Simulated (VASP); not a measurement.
# ZnO (P6_3mc) in VASP: single point with r2SCAN

Aim: the single point of ZnO with r2SCAN.

All numbers are computed with VASP 6.6.1; they aren't measurements. Logs are shortened: lines on timing, memory, paths and dates and some standing lists are left out, and cuts for length are marked.

**The experiment to reproduce.**

From “Electronic structure of alkaline earth and post-transition metal oxides”, 2009, arxiv:0908.1581, for a bulk crystal of ZnO: band gap 3.37 eV.

The results are compared with them further down.

### 1 The cell of the first run

Symmetry: P6_3mc, No. 186, hexagonal system. Conventional cell: a = 3.249 Å, b = 3.249 Å, c = 5.206 Å, α = 90.00°, β = 90.00°, γ = 120.00°. Within 2.6 Å of Zn (site symmetry 3m) lie 4 O at 1.97 to 1.98 Å. O (site symmetry 3m) has 4 Zn at 1.97 to 1.98 Å within 2.6 Å.

### 2 Single point, r2SCAN

POSCAR reads:

```
ZnO
1.0
    3.2493080000      0.0000000000      0.0000000000
   -1.6246540000      2.8139830000      0.0000000000
    0.0000000000      0.0000000000      5.2057090000
Zn O
2 2
Direct
    0.3333333333      0.6666666667      0.5000000000
    0.6666666667      0.3333333333      0.0000000000
    0.6666666667      0.3333333333      0.3790100000
    0.3333333333      0.6666666667      0.8790100000
```

INCAR.step1 reads:

```
SYSTEM = ZnO
PREC = Accurate ; ENCUT = 660
ISMEAR = 0 ; SIGMA = 0.01
LREAL = .FALSE. ; LASPH = .TRUE.
NELM = 120 ; NBANDS = 26
GGA = PE ; ALGO = Normal
EDIFF = 1E-5 ; LWAVE = .TRUE.
LCHARG = .FALSE. ; GGA_COMPAT = .FALSE.
```

INCAR.step2 reads:

```
SYSTEM = ZnO
PREC = Accurate ; ENCUT = 660
EDIFF = 1E-6 ; ISMEAR = 0
SIGMA = 0.01 ; LREAL = .FALSE.
LASPH = .TRUE. ; NELM = 120
ALGO = Normal ; ISIF = 2
LWAVE = .FALSE. ; LCHARG = .TRUE.
METAGGA = R2SCAN ; LMIXTAU = .TRUE.
LELF = .TRUE. ; LVHAR = .TRUE.
NBANDS = 26 ; ISTART = 1
GGA_COMPAT = .FALSE.
```

KPOINTS reads:

```
Automatic mesh
0
G
  6 6 4
  0 0 0
```

Potentials or basis: VASP PAW PBE potentials, release 64 (Zn, O).

Command:

```bash
cat potpaw_PBE.64/Zn/POTCAR potpaw_PBE.64/O/POTCAR > POTCAR
cp INCAR.step1 INCAR
mpirun -np 1 vasp_std > vasp.out
cp INCAR.step2 INCAR
mpirun -np 1 vasp_std > vasp.out
```

OUTCAR:

```text
SYSTEM = ZnO
   PREC = Accurate
   ENCUT = 660
   EDIFF = 1E-6
   ISMEAR = 0
   LREAL = .FALSE.
   LASPH = .TRUE.
   NELM = 120
   ISIF = 2
   METAGGA = R2SCAN
   ISTART = 1

 ion  position               nearest neighbor table
   1  0.333  0.667  0.500-   4 1.97   3 1.98   3 1.98   3 1.98
   2  0.667  0.333  0.000-   3 1.97   4 1.98   4 1.98   4 1.98
   3  0.667  0.333  0.379-   2 1.97   1 1.98   1 1.98   1 1.98
   4  0.333  0.667  0.879-   1 1.97   2 1.98   2 1.98   2 1.98

  LATTYP: Found a hexagonal cell.
 ALAT       =     3.2493080000
 C/A-ratio  =     1.6020977390

  Lattice vectors:

 A1 = (   3.2493080000,   0.0000000000,   0.0000000000)
 A2 = (  -1.6246540000,   2.8139830000,   0.0000000000)
 A3 = (   0.0000000000,   0.0000000000,   5.2057090000)

Analysis of symmetry for initial positions (statically):
=====================================================================
 Subroutine PRICEL returns:
 Original cell was already a primitive cell.

 Routine SETGRP: Setting up the symmetry group for a
 hexagonal supercell.

 Subroutine GETGRP returns: Found 12 space group operations
 (whereof  6 operations were pure point group operations)
 out of a pool of 24 trial point group operations.

The static configuration has the point symmetry C_3v.
 The point group associated with its full space group is C_6v.

Analysis of symmetry for dynamics (positions and initial velocities):
=====================================================================
 Subroutine PRICEL returns:
 Original cell was already a primitive cell.

 Routine SETGRP: Setting up the symmetry group for a
 hexagonal supercell.

 Subroutine GETGRP returns: Found 12 space group operations
 (whereof  6 operations were pure point group operations)
 out of a pool of 24 trial point group operations.

The dynamic configuration has the point symmetry C_3v.
 The point group associated with its full space group is C_6v.

 Subroutine INISYM returns: Found 12 space group operations
 (whereof  6 operations are pure point group operations),
 and found     1 'primitive' translations

----------------------------------------------------------------------------------------

                                     Primitive cell

  volume of cell :      47.5984

  direct lattice vectors                    reciprocal lattice vectors
     3.249308000  0.000000000  0.000000000     0.307757836  0.177684087  0.000000000
    -1.624654000  2.813983000  0.000000000     0.000000000  0.355368174  0.000000000
     0.000000000  0.000000000  5.205709000     0.000000000  0.000000000  0.192096792

  length of vectors
     3.249308000  3.249307764  5.205709000     0.355368148  0.355368174  0.192096792

  position of ions in fractional coordinates (direct lattice)
     0.333333333  0.666666667  0.500000000
     0.666666667  0.333333333  0.000000000
     0.666666667  0.333333333  0.379010000
     0.333333333  0.666666667  0.879010000

  ion indices of the primitive-cell ions
   primitive index   ion index
                 1           1
                 2           2
                 3           3
                 4           4

----------------------------------------------------------------------------------------

 KPOINTS: Automatic mesh

Automatic generation of k-mesh.
 Grid dimensions read from file:
 generate k-points for:    6    6    4

 Generating k-lattice:

  Cartesian coordinates                     Fractional coordinates (reciprocal lattice)
     0.051292973  0.029614014  0.000000000     0.166666667  0.000000000  0.000000000
     0.000000000  0.059228029  0.000000000     0.000000000  0.166666667  0.000000000
     0.000000000  0.000000000  0.048024198     0.000000000  0.000000000  0.250000000

  Length of vectors
     0.059228025  0.059228029  0.048024198

  Shift w.r.t. Gamma in fractional coordinates (k-lattice)
     0.000000000  0.000000000  0.000000000

 Subroutine IBZKPT returns following result:
 ===========================================

 Found     21 irreducible k-points:

 Following reciprocal coordinates:
            Coordinates               Weight
  0.000000  0.000000  0.000000      1.000000
  0.166667  0.000000  0.000000      6.000000
  0.333333  0.000000  0.000000      6.000000
  0.500000  0.000000  0.000000      3.000000
  0.166667  0.166667  0.000000      6.000000
  0.333333  0.166667  0.000000     12.000000
[... 13 lines left out ...]
  0.333333  0.166667  0.500000     12.000000
  0.333333  0.333333  0.500000      2.000000
   k-points           NKPTS =     21   k-points in BZ     NKDIM =     21   number of bands    NBANDS=     26
   number of dos      NEDOS =    301   number of ions     NIONS =      4
   total plane-waves  NPLWV =  37632
   dimension x,y,z NGX =    28 NGY =   28 NGZ =   48
   dimension x,y,z NGXF=    56 NGYF=   56 NGZF=   96
   ions per type =               2   2
   NGX,Y,Z   is equivalent  to a cutoff of  14.33, 14.33, 15.33 a.u.
   NGXF,Y,Z  is equivalent  to a cutoff of  28.65, 28.65, 30.66 a.u.
 SYSTEM =  ZnO
   PREC   = accura    normal or accurate (medium, high low for compatibility)
   ISTART =      1    job   : 0-new  1-cont  2-samecut
   ICHARG =      0    charge: 1-file 2-atom 10-const
   ISPIN  =      1    spin polarized calculation?
   LNONCOLLINEAR =      F non collinear calculations
   LSORBIT =      F    spin-orbit coupling
   LASPH  =      T    aspherical Exc in radial PAW
   ENCUT  =  660.0 eV  48.51 Ry    6.96 a.u.   6.81  6.81 10.90*2*pi/ulx,y,z
   NELM   =    120;   NELMIN=  2; NELMDL=  0     # of ELM steps
   EDIFF  = 0.1E-05   stopping-criterion for ELM
   LREAL  =      F    real-space projection
   EDIFFG = 0.1E-04   stopping-criterion for IOM
   NSW    =      0    number of steps for IOM
   IBRION =     -1    ionic relax: 0-MD 1-quasi-New 2-CG
   NFREE  =      0    steps in history (QN), initial steepest desc. (CG)
   ISIF   =      2    stress and relaxation
   ISYM   =      2    0-nonsym 1-usesym 2-fastsym
   POTIM  = 0.5000    time-step for ionic-motion
   TEBEG  =    0.0;   TEEND  =   0.0 temperature during run
   PSTRESS=    0.0 pullay stress
   NELECT =      36.0000    total number of electrons
   NUPDOWN=      -1.0000    fix difference up-down
   EMIN   =  10.00;   EMAX   =-10.00  energy-range for DOS
   EFERMI =   0.00;   METHOD = LEGACY
   ISMEAR =     0;   SIGMA  =   0.01  broadening in eV -4-tet -1-fermi 0-gaus
   EFERMI_NEDOS =   21; number of points for ismear=-14 and -15
   IALGO  =     38    algorithm
   IMIX   =      4    mixing-type and parameters
     AMIX     =   0.40;   BMIX     =  1.00
     AMIX_MAG =   1.60;   BMIX_MAG =  1.00
  volume/ion in A,a.u.               =      11.90        80.30
  Fermi-wavevector in a.u.,A,eV,Ry     =   1.491574  2.818667 30.270162  2.224794
  Thomas-Fermi vector in A             =   2.604212
   LORBIT       =      0    0 simple, 1 ext, 2 COOP (PROOUT), +10 PAW based schemes
   METAGGA = R2SCAN    functional components
   LHFCALC =     F    Hartree Fock is set to
   AEXX    =    0.0000 exact exchange contribution
   IVDW    =     0    specifies the selected vdW correction
   LEPSILON=     F    determine dielectric tensor
   LRPA    =     F    only Hartree local field effects (RPA)
 non-spin polarized calculation
 Gauss-broadening in eV      SIGMA  =   0.01
  energy-cutoff  :      660.00
  volume of cell :       47.60
 maximum number of plane-waves:      1854
 NGX is ok and might be reduce to    28

 number of electron      36.0000000 magnetization

 Free energy of the ion-electron system (eV)
  ---------------------------------------------------
  ext. energy  EPLUGINS =         0.00000000
  ---------------------------------------------------
  free energy    TOTEN  =       -36.32743629 eV

  energy without entropy =      -36.32743629  energy(sigma->0) =      -36.32743629

 E-fermi :   0.9598     XC(G=0): -11.6602

 val. band max:        0.8397452097   @ k =   0.0000   0.0000   0.0000
 cond. band min:       2.0724424357   @ k =   0.0000   0.0000   0.0000
 fundamental gap:      1.2326972260
 Fermi energy:         0.9597536240

 k-point     1 :       0.0000    0.0000    0.0000
  band No.  band energies     occupation
      1     -18.2337      2.00000
      2     -17.5401      2.00000
      3      -4.9662      2.00000
      4      -4.9662      2.00000
      5      -4.9247      2.00000
      6      -4.8372      2.00000
[... 18 lines left out ...]
     25      15.8782      0.00000
     26      15.8782      0.00000

 k-point     2 :       0.1667    0.0000    0.0000
  band No.  band energies     occupation
      1     -18.0949      2.00000
      2     -17.4819      2.00000
      3      -5.1061      2.00000
      4      -4.8828      2.00000
      5      -4.8556      2.00000
      6      -4.7737      2.00000
[... 18 lines left out ...]
     25      15.7673      0.00000
     26      16.0651      0.00000

 k-point     3 :       0.3333    0.0000    0.0000
  band No.  band energies     occupation
      1     -17.7834      2.00000
      2     -17.3861      2.00000
      3      -5.2442      2.00000
      4      -4.8913      2.00000
      5      -4.7444      2.00000
      6      -4.5455      2.00000
[... 18 lines left out ...]
     25      15.0399      0.00000
     26      15.7981      0.00000

 k-point     4 :       0.5000    0.0000    0.0000
  band No.  band energies     occupation
      1     -17.5862      2.00000
      2     -17.3724      2.00000
      3      -5.1744      2.00000
      4      -4.9413      2.00000
      5      -4.6964      2.00000
      6      -4.3153      2.00000
[... 18 lines left out ...]
     25      14.7801      0.00000
     26      15.9947      0.00000
[... 409 lines left out ...]
      1     -17.6350      2.00000
      2     -17.6350      2.00000
      3      -5.2703      2.00000
      4      -5.2703      2.00000
      5      -4.7287      2.00000
      6      -4.7287      2.00000
[... 18 lines left out ...]
     25      15.0965      0.00000
     26      15.0965      0.00000

 k-point    20 :       0.3333    0.1667    0.5000
  band No.  band energies     occupation
      1     -17.4729      2.00000
      2     -17.4729      2.00000
      3      -5.2041      2.00000
      4      -5.2041      2.00000
      5      -4.5952      2.00000
      6      -4.5952      2.00000
[... 18 lines left out ...]
     25      15.8441      0.00000
     26      15.8441      0.00000

 k-point    21 :       0.3333    0.3333    0.5000
  band No.  band energies     occupation
      1     -17.4195      2.00000
      2     -17.4195      2.00000
      3      -4.9593      2.00000
      4      -4.9593      2.00000
      5      -4.7348      2.00000
      6      -4.7348      2.00000
[... 18 lines left out ...]
     25      17.2277      0.00000
     26      17.2277      0.00000

------------------------ aborting loop because EDIFF is reached ----------------------------------------

  FORCE on cell =-STRESS in cart. coord.  units (eV):
  Direction    XX          YY          ZZ          XY          YZ          ZX
  --------------------------------------------------------------------------------------
  -------------------------------------------------------------------------------------
  Total       -0.2961424     -0.2961424      0.1545820      0.0000000      0.0000000      0.0000000
  in kB       -9.9682519     -9.9682500      5.2032811      0.0000000      0.0000000      0.0000000
  external PRESSURE =      -4.9110736 kB  Pullay stress =       0.0000000 kB

 VOLUME and BASIS-vectors are now :
 -----------------------------------------------------------------------------
  energy-cutoff  :      660.00
  volume of cell :       47.60
      direct lattice vectors                 reciprocal lattice vectors
     3.249308000  0.000000000  0.000000000     0.307757836  0.177684087  0.000000000
    -1.624654000  2.813983000  0.000000000     0.000000000  0.355368174  0.000000000
     0.000000000  0.000000000  5.205709000     0.000000000  0.000000000  0.192096792

 POSITION                                       TOTAL-FORCE (eV/Angst)
 -----------------------------------------------------------------------------------
     -0.00000      1.87599      2.60285         0.000000     -0.000000     -0.074448
      1.62465      0.93799      0.00000        -0.000000      0.000000     -0.074448
      1.62465      0.93799      1.97302         0.000000     -0.000000      0.074448
     -0.00000      1.87599      4.57587        -0.000000      0.000000      0.074448
 -----------------------------------------------------------------------------------
    total drift:                                0.000000      0.000000      0.007938

  FREE ENERGIE OF THE ION-ELECTRON SYSTEM (eV)
  ---------------------------------------------------
  free  energy   TOTEN  =       -36.3274362900 eV

  energy  without entropy=      -36.3274362900  energy(sigma->0) =      -36.32743629
```

Wall time 2.7 min (1 thread of Intel Xeon 8481C, shared host); peak memory 0.21 GiB.

Results:

| Quantity | Value |
| --- | --- |
| Free energy | -36.3274 eV |
| Pressure | -0.5 GPa |
| Largest force | 0.074 eV/Å |
| Band gap on the k mesh | 1.23 eV |

Forces on the atoms (eV/Å):
```
Zn   0.000  0.000 -0.074
Zn   0.000  0.000 -0.074
O    0.000  0.000  0.074
O    0.000  0.000  0.074
```

Caveat: the PAW data sets were made with another functional, which shifts forces and pressure a little.

### 3 How close it comes

Step 2. Measured gap of ZnO: 3.37 eV (quoted in “Electronic structure of alkaline earth and post-transition metal oxides”, 2009, arxiv:0908.1581). This calculation gives 1.23 eV (-2.14 eV). So large a miss can be the level of theory's own, or it may mean another phase, state or a wrong row. The value is that of r2SCAN, without temperature or zero-point motion.
